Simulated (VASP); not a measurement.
SnO:

```
Sn O
1.0
     3.29816    0.00000    0.00000
    -1.64908    2.85629    0.00000
     0.00000    0.00000    9.21637
Sn O
2 2
Direct
  0.33333 0.66667 0.99336
  0.66667 0.33333 0.49336
  0.33333 0.66667 0.38164
  0.66667 0.33333 0.88164
```

Base run:

* Program: VASP 6.6.1
* Functional: PBE
* Potentials or basis: VASP PAW PBE potentials, release 64 (Sn_d, O)
* Cutoff: 600 eV
* k mesh: 6 × 6 × 2
* Occupations: gaussian, width 0.01 eV
* Spin: no spin polarisation

Its results: band gap on the k mesh 1.39 eV (least direct gap 1.66 eV); pressure 3.3 GPa; largest force 0.504 eV/Å.

Task: The run is repeated on the same cell with these changes: functional from PBE to PBEsol. What comes out?

Result: Band gap on the k mesh 1.31 eV (least direct gap 1.62 eV); pressure 0.3 GPa; largest force 0.257 eV/Å.

PBEsol binds more tightly than PBE, so the same cell stands under less pressure.

Caveats: the structure was generated, so it needn't be the stable form of SnO; spin-orbit coupling is left out, which moves the levels of the heavy elements; the cell stands under pressure (at least some runs); the PAW data sets were made with another functional, which shifts forces and pressure a little (at least some runs).

A k mesh can miss the band edges.

Wall-clock times with 4 atoms in the input: PBEsol single point, 29 s on one MPI rank of Intel Xeon (Emerald Rapids); PBE single point, 2 min on one MPI rank of Intel Xeon 8481C. Launch command: `mpirun -np 1 vasp_std > vasp.out`. The times give a sense of scale, and aren't a controlled comparison. The hosts were shared, so the times are rough.
